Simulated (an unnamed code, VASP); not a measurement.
Al2GaN3: VASP beside the unnamed code

Contents of INCAR:

```
ALGO = Normal ; EDIFF = 1E-6
ENCUT = 600 ; GGA = PE
GGA_COMPAT = F ; ISIF = 2
ISMEAR = 0 ; LASPH = T
LCHARG = F ; LREAL = F
LWAVE = F ; NBANDS = 46
NELM = 120 ; PREC = Accurate
SIGMA = 0.02
```

The input KPOINTS:

```
k-points
0
Gamma
  6 6 6
```

Contents of POSCAR:

```
Al2GaN3
1.0
    5.4685279600      0.0000000000      0.0000000000
   -2.7342639800      4.7358841347      0.0000000000
    0.0000000000      0.0000000000      5.1031560000
Al Ga N
4 2 6
Direct
    0.6687975000      0.0000000000      0.9972550000
    0.3312025000      0.3312025000      0.9972550000
    0.0000000000      0.6687975000      0.9972550000
    0.0000000000      0.0000000000      0.4986360000
    0.6666666667      0.3333333333      0.4985220000
    0.3333333333      0.6666666667      0.4985220000
    0.6755295000      0.0000000000      0.3715540000
    0.3244705000      0.3244705000      0.3715540000
    0.0000000000      0.6755295000      0.3715540000
    0.0000000000      0.0000000000      0.8738580000
    0.6666666667      0.3333333333      0.8870170000
    0.3333333333      0.6666666667      0.8870170000
```

Input for the unnamed code:

```yaml
crystal:
  lattice:
    - [5.46852796, 0.0, 0.0]
    - [-2.73426398, 4.7358841347, 0.0]
    - [0.0, 0.0, 5.103156]
  atoms:
    - { symbol: Al, position: [0.6687975, 0.0, 0.997255] }
    - { symbol: Al, position: [0.3312025, 0.3312025, 0.997255] }
    - { symbol: Al, position: [0.0, 0.6687975, 0.997255] }
    - { symbol: Al, position: [0.0, 0.0, 0.498636] }
    - { symbol: Ga, position: [0.6666666667, 0.3333333333, 0.498522] }
    - { symbol: Ga, position: [0.3333333333, 0.6666666667, 0.498522] }
    - { symbol: "N", position: [0.6755295, 0.0, 0.371554] }
    - { symbol: "N", position: [0.3244705, 0.3244705, 0.371554] }
    - { symbol: "N", position: [0.0, 0.6755295, 0.371554] }
    - { symbol: "N", position: [0.0, 0.0, 0.873858] }
    - { symbol: "N", position: [0.6666666667, 0.3333333333, 0.887017] }
    - { symbol: "N", position: [0.3333333333, 0.6666666667, 0.887017] }
basis:
  ecutwfc: 420
kpoints:
  mp_grid: { grid: [6, 6, 6] }
  band_path:
    path:
      - [[0.0, 0.0, 0.0], [0.5, 0.0, 0.0], [0.33333333, 0.33333333, 0.0], [0.0, 0.0, 0.0], [0.0, 0.0, 0.5], [0.5, 0.0, 0.5], [0.33333333, 0.33333333, 0.5], [0.0, 0.0, 0.5]]
      - [[0.5, 0.0, 0.5], [0.5, 0.0, 0.0]]
      - [[0.33333333, 0.33333333, 0.5], [0.33333333, 0.33333333, 0.0], [0.33333333, 0.33333333, -0.5]]
    npoints: 10
hamiltonian:
  xc: pbe
scf:
  occupations: { method: gaussian, width: 0.02 }
  n_extra_bands: 30
output:
  forces: true
  stress: true
  eigenvalues: true
  populations: true
  dos: { projected: true, de: 0.02, nscf_kmesh: { grid: [9, 9, 9] } }
  bader: false
  write_density: true
  write_potential: true
  elf: true
  volumetric_format: npy
```

Alike in both runs: task single point; functional PBE; k mesh 6 × 6 × 6; occupations gaussian, width 0.02 eV; no spin polarisation.

|  | VASP | unnamed code |
| --- | --- | --- |
| version | VASP 6.6.1 | unnamed code |
| potentials or method | VASP PAW PBE potentials, release 64 (Al, Ga_d, N) | scalar-relativistic, plane waves, PAW |
| plane-wave cutoff (eV) | 600 | 420 |
| valence electrons in the cell | 68 | 68 |

```csv
,VASP,unnamed code,unnamed code less VASP
gap on the k mesh at the Fermi level (eV),3.21,3.20,-0.008
least direct gap on the mesh (eV),3.21,3.20,-0.008
pressure (GPa),-0.3,0.0,+0.29
"traceless stress, the component that is largest in VASP (GPa)",0.05,0.02,-0.036
rms of the force components (eV/Å),0.008,0.001,-0.0072
```

Atom by atom the forces differ by 0.008 eV/Å (rms over components). With one functional, cell and mesh, what is left measures potentials, basis and numerics.

Cost of the runs:

- unnamed code: 21 s of wall time on 4 threads of an Intel Xeon 6975P-C (Granite Rapids), started by `dft run input.yaml --threads 4 --pin off --max-ram 8192MiB --backend cpu --events-out ev --progress --plain --runs-dir out`.

Each time is that of a single run on a shared host, so it is rough. A run may also have computed things that aren't shown. The unnamed code was a development build. These times show the scale of the cost.
